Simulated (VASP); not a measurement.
Input of a VASP 6.6.1 run:

The input INCAR:

```
PREC = Accurate
ENCUT = 400
EDIFF = 1E-6
ISMEAR = 0
SIGMA = 0.02
LREAL = False
LASPH = True
NELM = 120
ALGO = Normal
ISIF = 2
LWAVE = False
LCHARG = False
LDIPOL = True
IDIPOL = 3
DIPOL = 0.5 0.5 0.430
GGA = PE
IVDW = 12
NBANDS = 12
GGA_COMPAT = False
NELMDL = -8
```

KPOINTS

```
regular mesh
0
Gamma
  9 9 1
```

POSCAR

```
Sb
1.0
    4.0683412777     -0.0000000003      0.0000000000
   -2.0341706386      3.5232868979      0.0000000000
    0.0000000000      0.0000000000     27.0664001007
Sb
2
Direct
    0.3333333333      0.6666666667      0.4602839174
    0.0000000000      0.0000000000      0.3993206113
```

Potentials or basis: VASP PAW PBE potentials, release 64 (Sb).

Command:

```bash
$ cat potpaw_PBE.64/Sb/POTCAR > POTCAR
$ mpirun -np 1 vasp_std > vasp.out
```

Task: Estimate the largest force.

Result: 0.088 eV/Å.

Task: Estimate the band gap on the k mesh.

Result: 1.19 eV (least direct gap 1.64 eV).

Forces in eV/Å, atoms in the order of the input:
```
Sb   0.000  0.000  0.088
Sb   0.000  0.000 -0.088
```

Caveat: spin-orbit coupling is left out, which moves the levels of the heavy elements.

Timing: the PBE+D3(BJ) single point behind this (2 atoms in its input) took 74 s of wall time on one MPI rank of Intel Xeon 8481C. The host was shared with other jobs.
